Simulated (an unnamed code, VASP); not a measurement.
**One calculation of BaSrYNbO6, two programs**

```xyz
20
Lattice="5.9783 0.0000 0.0000 -0.0238 5.9835 0.0000 -0.0304 -0.0359 8.4575" Properties=species:S:1:pos:R:3 pbc="T T T"
Ba    5.9032    5.8691    6.3449
Ba    0.0209    0.0785    2.1127
Sr    2.9604    2.8260    6.3356
Sr    2.9637    3.1216    2.1219
Y     2.9891    0.0000    0.0000
Y    -0.0271    2.9738    4.2288
Nb   -0.0119    2.9917    0.0000
Nb    2.9740   -0.0179    4.2288
O     1.2360    4.5534    0.1923
O     1.7656    1.5849    3.8927
O     4.6881    1.3942    8.2652
O     4.1585    4.3627    4.5648
O     1.5617    1.7561    0.3437
O     1.3821    4.7239    4.0741
O     4.3624    4.1915    8.1138
O     4.5420    1.2237    4.3835
O     2.6677    0.1890    6.2146
O     0.3624    2.9026    6.4726
O     3.2564    5.7587    2.2429
O     5.5617    3.0450    1.9849
```

Alike in both runs: functional PBE; k mesh 4 × 4 × 3; occupations fermi-dirac, width 0.02 eV; no spin polarisation.

The unnamed code relaxed the structure, and its values are those at the end. VASP's run is a single point on that final structure, the one shown.

|  | VASP | unnamed code |
| --- | --- | --- |
| version | VASP 6.6.1 | unnamed code |
| potentials or method | VASP PAW PBE potentials, release 64 (Ba_sv, Sr_sv, Y_sv, Nb_sv, O) | plane-wave PAW, scalar-relativistic |
| plane-wave cutoff (eV) | 520 | 420 |
| valence electrons in the cell | 160 | 160 |

```csv
,VASP,unnamed code,unnamed code less VASP
gap on the k mesh at the Fermi level (eV),3.16,3.17,+0.006
pressure (GPa),-1.7,-2.1,-0.41
rms of the force components (eV/Å),0.021,0.004,-0.0168
```

The unnamed code's warnings: stress scf threshold loose.

Neither program's run includes spin-orbit coupling.

Cost of the runs:

- unnamed code: 130 s of wall time on 2 threads of an Arm Neoverse V2, started by `dft run input.yaml --threads 2 --pin off --max-ram 5120MiB --backend cpu --events-out ev --progress --plain --runs-dir out`.

Each time is that of a single run on a host shared with other jobs, which can slow it. The unnamed code's time covers its whole relaxation, of 7 steps. The unnamed code was a development build.
